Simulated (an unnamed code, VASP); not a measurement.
## One calculation of Ba, two programs

File INCAR:

```
SYSTEM = Ba
PREC     = Accurate       ! precision mode
ENCUT    = 520            ! plane-wave cutoff, eV
EDIFF    = 1E-7           ! SCF threshold, eV
ISMEAR   = -1             ! smearing method
SIGMA    = 0.03           ! smearing width, eV
LREAL    = .FALSE.        ! projectors in reciprocal space
LASPH    = .TRUE.         ! aspherical terms in the spheres
NELM     = 100            ! most SCF steps
ALGO     = Normal         ! electronic algorithm
ISIF     = 2              ! what is computed and relaxed
LWAVE    = .FALSE.        ! write WAVECAR
LCHARG   = .FALSE.        ! write CHGCAR
GGA      = CA             ! functional
NBANDS   = 11             ! bands
```

Contents of KPOINTS:

```
Automatic mesh
0
G
  9 9 9
  0 0 0
```

Contents of POSCAR:

```
Ba
1.0
   -2.3789385306      2.3789385306      2.3789385306
    2.3789385306     -2.3789385306      2.3789385306
    2.3789385306      2.3789385306     -2.3789385306
Ba
1
Direct
    0.0000000000      0.0000000000      0.0000000000
```

Input for the unnamed code:

```yaml
crystal:
  lattice:
    - [-2.3789385306, 2.3789385306, 2.3789385306]
    - [2.3789385306, -2.3789385306, 2.3789385306]
    - [2.3789385306, 2.3789385306, -2.3789385306]
  atoms:
    - { symbol: Ba, position: [0.0, 0.0, 0.0] }
hamiltonian:
  xc: lda
  pseudopotentials:
    kind: paw
    paw:
      Ba: "pseudopotentials/Ba.paw"
basis:
  ecutwfc: 420
  fft_grid_basis: typed
kpoints:
  mp_grid: { grid: [9, 9, 9], shift: [0, 0, 0] }
magnetization:
  spin_polarized: false
scf:
  occupations: { method: fermi_dirac, width: 0.03 }
  lower_state_search: "off"
output:
  stress: true
  write_density: true
  write_potential: true
  elf: true
  volumetric_format: npy
```

Alike in both runs: task single point; functional LDA; k mesh 9 × 9 × 9; occupations fermi-dirac, width 0.03 eV; no spin polarisation.

|  | VASP | unnamed code |
| --- | --- | --- |
| version | VASP 6.6.1 | unnamed code |
| potentials or method | VASP PAW LDA potentials, release 64 (Ba_sv), cutoff 520 eV | plane waves (420 eV) with PAW, scalar-relativistic |
| valence electrons in the cell | 10 | 10 |

```csv
,VASP,unnamed code,unnamed code less VASP
pressure (GPa),0.0,-0.1,-0.10
```

LDA's correlation is that of Perdew and Zunger in VASP and of Perdew and Wang (1992) in the unnamed code.

Neither program's run includes spin-orbit coupling.

Run times:

- unnamed code: 0.95 s of wall time on 2 threads of an Arm Neoverse V1, started by `dft run input.yaml --threads 2 --pin off --max-ram 5120MiB --backend cpu --events-out ev --progress --plain --runs-dir out`.

Each time is that of a single run on a host shared with other jobs, which can slow it. A time includes anything else that the run computed. The unnamed code was a development build.
